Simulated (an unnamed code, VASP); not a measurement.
## One calculation of Li2Se, two programs

File POSCAR:

```
Li2Se
1.0
    0.0000000000      2.9934587684      2.9934587684
    2.9934587684      0.0000000000      2.9934587684
    2.9934587684      2.9934587684      0.0000000000
Li Se
2 1
Direct
    0.2500000000      0.2500000000      0.2500000000
    0.7500000000      0.7500000000      0.7500000000
    0.0000000000      0.0000000000      0.0000000000
```

File INCAR.step1:

```
  PREC = Accurate
  ENCUT = 720
  EDIFF = 1E-5
  ISMEAR = 0
  SIGMA = 0.01
  LREAL = False
  LASPH = True
  NELM = 120
  ALGO = Normal
  ISIF = 2
  LWAVE = True
  GGA = PE
  NBANDS = 13
  GGA_COMPAT = False
```

The input INCAR.step2:

```
  PREC = Accurate
  ENCUT = 720
  EDIFF = 1E-6
  ISMEAR = 0
  SIGMA = 0.01
  LREAL = False
  LASPH = True
  NELM = 120
  ALGO = Normal
  ISIF = 2
  LWAVE = False
  LCHARG = True
  METAGGA = R2SCAN
  LHFCALC = True
  AEXX = 0.1
  LMIXTAU = True
  PRECFOCK = Normal
  LELF = True
  LVHAR = True
  ISTART = 1
  NBANDS = 13
  GGA_COMPAT = False
```

KPOINTS

```
Automatic mesh
0
Gamma
  6 6 6
```

Input for the unnamed code:

```yaml
crystal:
  lattice:
    - [0.0, 2.9934587684, 2.9934587684]
    - [2.9934587684, 0.0, 2.9934587684]
    - [2.9934587684, 2.9934587684, 0.0]
  atoms:
    - { symbol: Li, position: [0.25, 0.25, 0.25] }
    - { symbol: Li, position: [0.75, 0.75, 0.75] }
    - { symbol: Se, position: [0.0, 0.0, 0.0] }
kpoints:
  mp_grid: { grid: [6, 6, 6] }
  band_path:
    path:
      - [0.0, 0.0, 0.0]
      - [0.5, 0.0, 0.5]
      - [0.625, 0.25, 0.625]
      - [0.375, 0.375, 0.75]
      - [0.5, 0.5, 0.5]
      - [0.5, 0.25, 0.75]
      - [0.0, 0.5, 0.5]
    npoints: 1
hamiltonian:
  xc: r2scanh
scf:
  occupations: { method: fixed }
  n_extra_bands: 4
output:
  forces: true
  stress: true
  eigenvalues: true
```

Alike in both runs: task single point; functional r2SCANh; k mesh 6 × 6 × 6; no spin polarisation.

|  | VASP | unnamed code |
| --- | --- | --- |
| version | VASP 6.6.1 | unnamed code |
| potentials or method | VASP PAW PBE potentials, release 64 (Li_sv, Se) | plane waves, PAW |
| plane-wave cutoff (eV) | 720 | 500 |
| occupations | gaussian, width 0.01 eV | fixed |
| valence electrons in the cell | 12 | 22 |

|  | VASP | unnamed code | unnamed code less VASP |
| --- | --- | --- | --- |
| gap on the k mesh at the Fermi level (eV) | 3.99 | 4.00 | +0.006 |
| pressure (GPa) | -0.4 | -0.2 | +0.18 |

VASP's potentials were made for PBE, not for r2SCANh. VASP's potentials hold 12 valence electrons a cell and the unnamed code's 22, so a difference there can come from the potentials and not from the codes. The unnamed code's warnings: stress exchange threshold loose, stress scf threshold loose.

Time and hardware:

- unnamed code: 79 s of wall time on 2 threads of an Arm Neoverse V1, started by `dft run input.yaml --threads 2 --pin off --max-ram 2211MiB --backend cpu --events-out ev --progress --plain --runs-dir out`.

Each time is that of a single run on a host shared with other jobs, which can slow it. A run may also have computed things that aren't shown. The unnamed code was a development build.
